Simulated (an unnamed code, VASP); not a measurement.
# Li2S: VASP beside the unnamed code

```xyz
3
Lattice="0.0000 2.8445 2.8445 2.8445 0.0000 2.8445 2.8445 2.8445 0.0000" Properties=species:S:1:pos:R:3 pbc="T T T"
S     0.0000    0.0000    0.0000
Li    4.2668    4.2668    4.2668
Li    1.4223    1.4223    1.4223
```

Alike in both runs: task single point; functional LDA; k mesh 7 × 7 × 7; occupations fermi-dirac, width 0.05 eV; no spin polarisation.

|  | VASP | unnamed code |
| --- | --- | --- |
| version | VASP 6.6.1 | unnamed code |
| potentials or method | VASP PAW LDA potentials, release 64 (S, Li_sv) | unnamed-code PAW |
| plane-wave cutoff (eV) | 750 | 420 |
| valence electrons in the cell | 12 | 12 |

The unnamed code gave:

* gap on the k mesh at the Fermi level (eV): 3.31
* least direct gap on the mesh (eV): 4.08
* pressure (GPa): -2.6

**Question.** Which values does VASP return?

**Answer.** gap on the k mesh at the Fermi level (eV): 3.32; least direct gap on the mesh (eV): 4.09; pressure (GPa): -2.7.

LDA's correlation is that of Perdew and Zunger in VASP and of Perdew and Wang (1992) in the unnamed code.

Noted on the unnamed code's run: odd divisions of the mesh miss points on the zone boundary, where band edges often lie, so the gap on the mesh can be too wide.

Cost of the runs:

|  | VASP | unnamed code |
| --- | --- | --- |
| wall time | not given | 0.96 s |
| run on | 1 core | 1 thread |
| processor | Intel Xeon Platinum 8259CL (Skylake/Cascade Lake) | Intel Xeon at 2.3 GHz |
| launch command | `mpirun -np 1 vasp_std > vasp.out` | `dft run input.yaml --threads 1 --pin off --max-ram 3584MiB --backend cpu --events-out ev --progress --plain --runs-dir out` |

Each time is that of a single run on a host shared with other jobs, which can slow it. A time includes anything else that the run computed. The unnamed code was a development build. These times show the scale of the cost.
